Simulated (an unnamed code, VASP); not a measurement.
## LiB4O2 in VASP and in the unnamed code

```
Li B O
1.0
    -2.18587    2.18587    3.23256
     2.18587   -2.18587    3.23256
     2.18587    2.18587   -3.23256
Li B O
1 4 2
Direct
  0.00000 0.00000 0.00000
  0.50000 0.00000 0.50000
  0.00000 0.50000 0.50000
  0.75000 0.25000 0.50000
  0.25000 0.75000 0.50000
  0.27744 0.27744 0.00000
  0.72256 0.72256 0.00000
```

Alike in both runs: functional PBE; k mesh 12 × 12 × 12; occupations gaussian, width 0.1 eV; no spin polarisation.

The unnamed code relaxed the structure, and its values are those at the end. VASP's run is a single point on that final structure, the one shown.

|  | VASP | unnamed code |
| --- | --- | --- |
| version | VASP 6.6.1 | unnamed code |
| potentials or method | VASP PAW PBE potentials, release 64 (Li_sv, B, O) | scalar-relativistic, plane waves, PAW |
| plane-wave cutoff (eV) | 520 | 420 |
| valence electrons in the cell | 27 | 27 |

|  | VASP | unnamed code | unnamed code less VASP |
| --- | --- | --- | --- |
| gap on the k mesh at the Fermi level (eV) | none | none | - |
| rms of the force components (eV/Å) | 0.012 | 0.000 | -0.0124 |

A gap of «none» marks a metal or a gap that the smearing closes.

Noted on VASP's run: the cutoff is under 1.25 times that of the potentials, so the pressure is a little rough.

Time and hardware:

- unnamed code: 40 s of wall time on 1 thread of an Intel Xeon 6975P-C (Granite Rapids), started by `dft run input.yaml --threads 1 --pin off --max-ram 2560MiB --backend cpu --events-out ev --progress --plain --runs-dir out`.

Each time is that of a single run on a shared host, so it is rough. The unnamed code's time covers its whole relaxation, of 7 steps. The unnamed code was a development build.
